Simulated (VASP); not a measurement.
# Zr2Cl: single point with PBE

Zr2Cl:

```
Zr Cl
1.0
     3.34750    0.00000    0.00000
    -1.67375    2.89902    0.00000
     0.00000    0.00000   14.66362
Zr Cl
4 2
Direct
  0.00000 0.00000 0.74299
  0.00000 0.00000 0.25701
  0.33333 0.66667 0.08783
  0.66667 0.33333 0.91217
  0.33333 0.66667 0.62249
  0.66667 0.33333 0.37751
```

```json
{"Program": "VASP 6.6.1", "Task": "single point", "Functional": "PBE", "Potentials or basis": "VASP PAW PBE potentials, release 64 (Zr_sv, Cl)", "Cutoff": "500 eV", "k mesh": "6 × 6 × 2", "Occupations": "gaussian, width 0.2 eV", "Spin": "no spin polarisation", "Dipole correction": "no", "Further INCAR settings": "ALGO = Normal; EDIFF = 1e-06; NBANDS = 40"}
```

* Pressure: 0.0 GPa
* Largest force: 0.078 eV/Å
* Band gap on the k mesh: zero (bands 31 and 32 overlap by 0.89 eV)

Forces in eV/Å, atoms in the order of the input:
```
Zr   0.000  0.000  0.078
Zr   0.000  0.000 -0.078
Zr   0.000  0.000  0.010
Zr   0.000  0.000 -0.010
Cl   0.000  0.000 -0.066
Cl   0.000  0.000  0.066
```

Stress tensor (GPa, compression positive):
```
-0.25  0.00  0.00
 0.00 -0.25  0.00
 0.00  0.00  0.60
```

Levels at points of the mesh, in eV from the Fermi level:
```csv
k point,band 28,band 29,band 30,band 31,band 32,band 33,band 34,band 35
"(0.00, 0.00, 0.00)",-1.72,0.58,0.60,0.66,0.66,0.86,0.86,0.96
"(0.50, 0.00, 0.00)",-1.65,-1.22,-0.82,0.06,0.45,0.82,0.88,1.48
"(0.00, 0.00, 0.50)",-1.57,0.56,0.60,0.66,0.66,0.86,0.86,0.96
"(0.50, 0.00, 0.50)",-1.65,-1.28,-0.82,0.07,0.45,0.82,0.87,1.50
```

Run time: 42 s on 1 thread of Intel Xeon 8481C (shared host), peak memory 0.26 GiB.

Caveat: the k points lie up to 0.36 Å⁻¹ apart, too coarse for converged energies and pressures of a metal; this functional lacks dispersion, which binds layers or chains, so the pressure and a relaxed spacing across them are unreliable.
